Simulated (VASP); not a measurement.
Ba:

```
Ba
1.0
     0.00000    3.23267    3.23267
     3.23267    0.00000    3.23267
     3.23267    3.23267    0.00000
Ba
1
Direct
  0.00000 0.00000 0.00000
```

This isn't the form of Ba at room conditions, which is bcc.

- Program: VASP 6.6.1
- Task: relaxation of cell and atoms
- Functional: LDA
- Potentials or basis: VASP PAW LDA potentials, release 64 (Ba_sv)
- Cutoff: 600 eV
- k mesh: 7 × 7 × 7
- Occupations: fermi-dirac, width 0.05 eV
- Spin: no spin polarisation

At the start: pressure -1.5 GPa; volume 67.56 Å³/atom.

Problem. How do energy, volume and symmetry change on relaxing?

Solution. Over 4 steps the energy falls by 65.8 meV/atom and the volume is 54.67 Å³/atom (-19.1 %); space group Fm-3m (No. 225, to 0.1 Å) before and after.

Step by step:
```tsv
step	energy change (eV)	largest force (eV/Å)	pressure (GPa)	volume (Å³)
1	0.0000	0.0000	-1.51	67.56
2	-0.0460	0.0000	-0.90	61.53
3	-0.0645	0.0000	-0.25	56.36
4	-0.0658	0.0000	-0.02	54.67
```

Final structure:
```
Ba
1.0
     0.00000    3.01235    3.01235
     3.01235    0.00000    3.01235
     3.01235    3.01235    0.00000
Ba
1
Direct
  0.00000 0.00000 0.00000
```

Caveat: the volume moved by over 15 % at a fixed basis, so the end points are rough.

Timing: the LDA cell relaxation behind this took 25 s of wall time on one MPI rank of Intel Xeon 6975P-C (Granite Rapids). Command: `mpirun -np 1 vasp_std > vasp.out`. The host was shared with other jobs, which can slow a run.
